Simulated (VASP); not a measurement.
# SrTiO3 (Pm-3m) in VASP: single point with PBE+U

Aim: the single point of SrTiO3 with PBE+U.

Everything below comes from runs of VASP 6.6.1. Logs are shortened: lines on timing, memory, paths and dates and some standing lists are left out, and cuts for length are marked.

## Step 1: The cell of the first run

It takes space group Pm-3m (No. 221, cubic). Conventional cell: a = 3.899 Å, b = 3.899 Å, c = 3.899 Å, α = 90.00°, β = 90.00°, γ = 90.00°. Within 3.6 Å of Sr (site symmetry m-3m) lie 12 O at 2.76 Å and 8 Ti at 3.38 Å. Within 2.6 Å of Ti (site symmetry m-3m) lie 6 O at 1.95 Å. O (site symmetry 4/mmm) has 2 Ti at 1.95 Å within 2.6 Å.

## Step 2: Single point, PBE+U, collinear spin

Input file INCAR:

```
SYSTEM = SrTiO3
ALGO = Normal
EDIFF = 1E-7
ENCUT = 520
GGA = PE
ISIF = 2
ISMEAR = 0
ISPIN = 2
LASPH = .TRUE.
LCHARG = .FALSE.
LDAU = .TRUE.
LDAUJ = 0 0 0
LDAUL = -1 2 -1
LDAUPRINT = 1
LDAUTYPE = 2
LDAUU = 0 3 0
LMAXMIX = 4
LORBIT = 11
LREAL = .FALSE.
LWAVE = .FALSE.
MAGMOM = 0 1 0 0 0
NBANDS = 32
NELM = 150
PREC = Accurate
SIGMA = 0.05
```

Input file KPOINTS:

```
k-points
0
G
  6 6 6
  0 0 0
```

Input file POSCAR:

```
SrTiO3
1.0
    3.8990000000      0.0000000000      0.0000000000
    0.0000000000      3.8990000000      0.0000000000
    0.0000000000      0.0000000000      3.8990000000
Sr Ti O
1 1 3
Direct
    0.5000000000      0.5000000000      0.5000000000
    0.0000000000      0.0000000000      0.0000000000
    0.5000000000      0.0000000000      0.0000000000
    0.0000000000      0.5000000000      0.0000000000
    0.0000000000      0.0000000000      0.5000000000
```

Potentials or basis: VASP PAW PBE potentials, release 64 (Sr_sv, Ti_sv, O).

Command:

```
$ cat potpaw_PBE.64/Sr_sv/POTCAR potpaw_PBE.64/Ti_sv/POTCAR potpaw_PBE.64/O/POTCAR > POTCAR
$ mpirun -np 1 vasp_std > vasp.out
```

OUTCAR:

```text
SYSTEM = SrTiO3
   EDIFF = 1E-7
   ENCUT = 520
   GGA = PE
   ISIF = 2
   ISMEAR = 0
   ISPIN = 2
   LASPH = .TRUE.
   LORBIT = 11
   LREAL = .FALSE.
   NELM = 150
   PREC = Accurate

 ion  position               nearest neighbor table
   1  0.500  0.500  0.500-   3 2.76   4 2.76   5 2.76   3 2.76   4 2.76   3 2.76   5 2.76   3 2.76
                             4 2.76   5 2.76   4 2.76   5 2.76   2 3.38   2 3.38   2 3.38   2 3.38
   2  0.000  0.000  0.000-   3 1.95   4 1.95   5 1.95   5 1.95   4 1.95   3 1.95   1 3.38   1 3.38
                             1 3.38   1 3.38   1 3.38   1 3.38   1 3.38   1 3.38
   3  0.500  0.000  0.000-   2 1.95   2 1.95   1 2.76   1 2.76   1 2.76   1 2.76
   4  0.000  0.500  0.000-   2 1.95   2 1.95   1 2.76   1 2.76   1 2.76   1 2.76
   5  0.000  0.000  0.500-   2 1.95   2 1.95   1 2.76   1 2.76   1 2.76   1 2.76

  LATTYP: Found a simple cubic cell.
 ALAT       =     3.8990000000

  Lattice vectors:

 A1 = (   3.8990000000,   0.0000000000,   0.0000000000)
 A2 = (   0.0000000000,   3.8990000000,   0.0000000000)
 A3 = (   0.0000000000,   0.0000000000,   3.8990000000)

Analysis of symmetry for initial positions (statically):
=====================================================================
 Subroutine PRICEL returns:
 Original cell was already a primitive cell.

 Routine SETGRP: Setting up the symmetry group for a
 simple cubic supercell.

 Subroutine GETGRP returns: Found 48 space group operations
 (whereof 48 operations were pure point group operations)
 out of a pool of 48 trial point group operations.

The static configuration has the point symmetry O_h .

Analysis of symmetry for dynamics (positions and initial velocities):
=====================================================================
 Subroutine PRICEL returns:
 Original cell was already a primitive cell.

 Routine SETGRP: Setting up the symmetry group for a
 simple cubic supercell.

 Subroutine GETGRP returns: Found 48 space group operations
 (whereof 48 operations were pure point group operations)
 out of a pool of 48 trial point group operations.

The dynamic configuration has the point symmetry O_h .

Analysis of structural, dynamic, and magnetic symmetry:
=====================================================================
 Subroutine PRICEL returns:
 Original cell was already a primitive cell.

 Routine SETGRP: Setting up the symmetry group for a
 simple cubic supercell.

 Subroutine GETGRP returns: Found 48 space group operations
 (whereof 48 operations were pure point group operations)
 out of a pool of 48 trial point group operations.

The overall configuration has the point symmetry O_h .

 Subroutine INISYM returns: Found 48 space group operations
 (whereof 48 operations are pure point group operations),
 and found     1 'primitive' translations

----------------------------------------------------------------------------------------

                                     Primitive cell

  volume of cell :      59.2734

  direct lattice vectors                    reciprocal lattice vectors
     3.899000000  0.000000000  0.000000000     0.256476019  0.000000000  0.000000000
     0.000000000  3.899000000  0.000000000     0.000000000  0.256476019  0.000000000
     0.000000000  0.000000000  3.899000000     0.000000000  0.000000000  0.256476019

  length of vectors
     3.899000000  3.899000000  3.899000000     0.256476019  0.256476019  0.256476019

  position of ions in fractional coordinates (direct lattice)
     0.500000000  0.500000000  0.500000000
     0.000000000  0.000000000  0.000000000
     0.500000000  0.000000000  0.000000000
     0.000000000  0.500000000  0.000000000
     0.000000000  0.000000000  0.500000000

  ion indices of the primitive-cell ions
   primitive index   ion index
                 1           1
                 2           2
                 3           3
                 4           4
                 5           5

----------------------------------------------------------------------------------------

 KPOINTS: k-points

Automatic generation of k-mesh.
 Grid dimensions read from file:
 generate k-points for:    6    6    6

 Generating k-lattice:

  Cartesian coordinates                     Fractional coordinates (reciprocal lattice)
     0.042746003  0.000000000  0.000000000     0.166666667  0.000000000  0.000000000
[... 46 lines left out ...]
   ISTART =      0    job   : 0-new  1-cont  2-samecut
   ICHARG =      2    charge: 1-file 2-atom 10-const
   ISPIN  =      2    spin polarized calculation?
   LNONCOLLINEAR =      F non collinear calculations
   LSORBIT =      F    spin-orbit coupling
   LASPH  =      T    aspherical Exc in radial PAW
   ENCUT  =  520.0 eV  38.22 Ry    6.18 a.u.   7.25  7.25  7.25*2*pi/ulx,y,z
   NELM   =    150;   NELMIN=  2; NELMDL= -5     # of ELM steps
   EDIFF  = 0.1E-06   stopping-criterion for ELM
   LREAL  =      F    real-space projection
   EDIFFG = 0.1E-05   stopping-criterion for IOM
   NSW    =      0    number of steps for IOM
   IBRION =     -1    ionic relax: 0-MD 1-quasi-New 2-CG
   NFREE  =      0    steps in history (QN), initial steepest desc. (CG)
   ISIF   =      2    stress and relaxation
   ISYM   =      2    0-nonsym 1-usesym 2-fastsym
   POTIM  = 0.5000    time-step for ionic-motion
   TEBEG  =    0.0;   TEEND  =   0.0 temperature during run
   PSTRESS=    0.0 pullay stress
   NELECT =      40.0000    total number of electrons
   NUPDOWN=      -1.0000    fix difference up-down
   EMIN   =  10.00;   EMAX   =-10.00  energy-range for DOS
   EFERMI =   0.00;   METHOD = LEGACY
   ISMEAR =     0;   SIGMA  =   0.05  broadening in eV -4-tet -1-fermi 0-gaus
   EFERMI_NEDOS =   21; number of points for ismear=-14 and -15
   IALGO  =     38    algorithm
   IMIX   =      4    mixing-type and parameters
     AMIX     =   0.40;   BMIX     =  1.00
     AMIX_MAG =   1.60;   BMIX_MAG =  1.00
  volume/ion in A,a.u.               =      11.85        80.00
  Fermi-wavevector in a.u.,A,eV,Ry     =   1.435958  2.713566 28.054860  2.061974
  Thomas-Fermi vector in A             =   2.555199
   LORBIT       =     11    0 simple, 1 ext, 2 COOP (PROOUT), +10 PAW based schemes
 LDA+U is selected, type is set to LDAUTYPE =  2
   angular momentum for each species LDAUL =    -1    2   -1
   U (eV)           for each species LDAUU =   0.0  3.0  0.0
   J (eV)           for each species LDAUJ =   0.0  0.0  0.0
   GGA     = PE    functional components
   LHFCALC =     F    Hartree Fock is set to
   AEXX    =    0.0000 exact exchange contribution
   IVDW    =     0    specifies the selected vdW correction
   LEPSILON=     F    determine dielectric tensor
   LRPA    =     F    only Hartree local field effects (RPA)
 spin polarized calculation
 Gauss-broadening in eV      SIGMA  =   0.05
  energy-cutoff  :      520.00
  volume of cell :       59.27
 maximum number of plane-waves:      1628
 NGX is ok and might be reduce to    30

 number of electron      40.0000008 magnetization       0.0000003

atom =   2  type =  2  l = 2

 onsite density matrix

spin component  1

  0.1089  0.0000  0.0000 -0.0000  0.0000
  0.0000  0.1089  0.0000 -0.0000  0.0000
  0.0000  0.0000  0.2583 -0.0000  0.0000
 -0.0000 -0.0000 -0.0000  0.1089 -0.0000
  0.0000  0.0000  0.0000 -0.0000  0.2583

spin component  2

  0.1089  0.0000  0.0000 -0.0000  0.0000
  0.0000  0.1089  0.0000 -0.0000  0.0000
  0.0000  0.0000  0.2583 -0.0000  0.0000
 -0.0000 -0.0000 -0.0000  0.1089 -0.0000
  0.0000  0.0000  0.0000 -0.0000  0.2583

 occupancies and eigenvectors

  o =  0.1089  v =  0.0000 -0.7556  0.0000 -0.6551  0.0000  0.0000  0.0000  0.0000  0.0000  0.0000      0.0000  0.0000  0.0000  0.0000  0.0000  0.0000  0.0000  0.0000  0.0000  0.0000
  o =  0.1089  v =  0.0000  0.6551  0.0000 -0.7556 -0.0000  0.0000  0.0000  0.0000  0.0000  0.0000      0.0000  0.0000  0.0000  0.0000  0.0000  0.0000  0.0000  0.0000  0.0000  0.0000
  o =  0.1089  v =  1.0000  0.0000  0.0000  0.0000  0.0000  0.0000  0.0000  0.0000  0.0000  0.0000      0.0000  0.0000  0.0000  0.0000  0.0000  0.0000  0.0000  0.0000  0.0000  0.0000
  o =  0.1089  v =  0.0000  0.0000  0.0000  0.0000  0.0000  0.0000  0.9688  0.0000  0.2480 -0.0000      0.0000  0.0000  0.0000  0.0000  0.0000  0.0000  0.0000  0.0000  0.0000  0.0000
  o =  0.1089  v =  0.0000  0.0000  0.0000  0.0000  0.0000  0.0000 -0.2480  0.0000  0.9688 -0.0000      0.0000  0.0000  0.0000  0.0000  0.0000  0.0000  0.0000  0.0000  0.0000  0.0000
  o =  0.1089  v =  0.0000  0.0000  0.0000  0.0000  0.0000  1.0000  0.0000  0.0000  0.0000  0.0000      0.0000  0.0000  0.0000  0.0000  0.0000  0.0000  0.0000  0.0000  0.0000  0.0000
  o =  0.2583  v =  0.0000 -0.0000  0.0042 -0.0000 -1.0000  0.0000  0.0000  0.0000  0.0000  0.0000      0.0000  0.0000  0.0000  0.0000  0.0000  0.0000  0.0000  0.0000  0.0000  0.0000
  o =  0.2583  v =  0.0000 -0.0000  1.0000  0.0000  0.0042  0.0000  0.0000  0.0000  0.0000  0.0000      0.0000  0.0000  0.0000  0.0000  0.0000  0.0000  0.0000  0.0000  0.0000  0.0000
  o =  0.2583  v =  0.0000  0.0000  0.0000  0.0000  0.0000  0.0000 -0.0000  0.0051 -0.0000 -1.0000      0.0000  0.0000  0.0000  0.0000  0.0000  0.0000  0.0000  0.0000  0.0000  0.0000
  o =  0.2583  v =  0.0000  0.0000  0.0000  0.0000  0.0000  0.0000 -0.0000  1.0000  0.0000  0.0051      0.0000  0.0000  0.0000  0.0000  0.0000  0.0000  0.0000  0.0000  0.0000  0.0000

 number of electron      40.0000008 magnetization      -0.0000126

 Free energy of the ion-electron system (eV)
  ---------------------------------------------------
  ext. energy  EPLUGINS =         0.00000000
  ---------------------------------------------------
  free energy    TOTEN  =       -37.98412427 eV

  energy without entropy =      -37.98412427  energy(sigma->0) =      -37.98412427

 E-fermi :   4.6579     XC(G=0): -11.3009

 val. band max:        4.3043512361   @ k =   0.5000   0.5000   0.5000
 cond. band min:       6.5547069122   @ k =   0.0000   0.0000   0.0000
 fundamental gap:      2.2503556761
 Fermi energy:         4.6579237566

 spin component 1

 k-point     1 :       0.0000    0.0000    0.0000
  band No.  band energies     occupation
      1     -52.9088      1.00000
      2     -29.1213      1.00000
      3     -29.1213      1.00000
      4     -29.1213      1.00000
      5     -28.4691      1.00000
      6     -13.1905      1.00000
[... 689 lines left out ...]
     31      14.5040      0.00000
     32      18.7259      0.00000
 Fermi energy:         4.6579237566

 spin component 2

 k-point     1 :       0.0000    0.0000    0.0000
  band No.  band energies     occupation
      1     -52.9088      1.00000
      2     -29.1213      1.00000
      3     -29.1213      1.00000
      4     -29.1213      1.00000
      5     -28.4691      1.00000
      6     -13.1905      1.00000
[... 689 lines left out ...]
     31      14.5040      0.00000
     32      18.7259      0.00000

------------------------ aborting loop because EDIFF is reached ----------------------------------------

  FORCE on cell =-STRESS in cart. coord.  units (eV):
  Direction    XX          YY          ZZ          XY          YZ          ZX
  --------------------------------------------------------------------------------------
  -------------------------------------------------------------------------------------
  Total        3.2499997      3.2499997      3.2499997      0.0000000     -0.0000000      0.0000000
  in kB       87.8484684     87.8484684     87.8484684      0.0000000     -0.0000000      0.0000000
  external PRESSURE =      87.8484684 kB  Pullay stress =       0.0000000 kB

 VOLUME and BASIS-vectors are now :
 -----------------------------------------------------------------------------
  energy-cutoff  :      520.00
  volume of cell :       59.27
      direct lattice vectors                 reciprocal lattice vectors
     3.899000000  0.000000000  0.000000000     0.256476019  0.000000000  0.000000000
     0.000000000  3.899000000  0.000000000     0.000000000  0.256476019  0.000000000
     0.000000000  0.000000000  3.899000000     0.000000000  0.000000000  0.256476019

 POSITION                                       TOTAL-FORCE (eV/Angst)
 -----------------------------------------------------------------------------------
      1.94950      1.94950      1.94950         0.000000      0.000000      0.000000
      0.00000      0.00000      0.00000         0.000000      0.000000      0.000000
      1.94950      0.00000      0.00000         0.000000      0.000000      0.000000
      0.00000      1.94950      0.00000         0.000000      0.000000      0.000000
      0.00000      0.00000      1.94950         0.000000      0.000000      0.000000
 -----------------------------------------------------------------------------------
    total drift:                                0.000000     -0.000000      0.000000

  FREE ENERGIE OF THE ION-ELECTRON SYSTEM (eV)
  ---------------------------------------------------
  free  energy   TOTEN  =       -37.9841242724 eV

  energy  without entropy=      -37.9841242724  energy(sigma->0) =      -37.98412427

 total charge

# of ion       s       p       d       tot
------------------------------------------
    1        1.999   5.798   0.206   8.004
    2        2.239   6.336   1.657  10.232
    3        1.564   3.511   0.000   5.074
    4        1.564   3.511   0.000   5.074
    5        1.564   3.511   0.000   5.074
--------------------------------------------------
tot          8.930  22.665   1.863  33.458

 magnetization (x)

# of ion       s       p       d       tot
------------------------------------------
    1       -0.000  -0.000  -0.000  -0.000
    2        0.000   0.000  -0.000  -0.000
    3        0.000   0.000   0.000   0.000
    4        0.000   0.000   0.000   0.000
    5        0.000   0.000   0.000   0.000
--------------------------------------------------
tot          0.000   0.000  -0.000   0.000
```

It took 2.9 min on 1 thread of Intel Xeon 8481C, shared host; peak memory 0.22 GiB.

What came out:

| Quantity | Value |
| --- | --- |
| Free energy | -37.9841 eV |
| Pressure | 8.8 GPa |
| Band gap on the k mesh | 2.25 eV (least direct gap 2.65 eV) |
| Net moment | 0.00 μB per cell |
| Valence electrons inside the program's atomic spheres | Sr 8.00; Ti 10.23; O 5.07 |

Eigenvalues of the final occupation matrices:
```tsv
site	spin	trace	eigenvalues
site 2 d	1	0.84	0.11 0.11 0.11 0.26 0.26
site 2 d	2	0.84	0.11 0.11 0.11 0.26 0.26
```

Caveat: the cell stands under pressure.
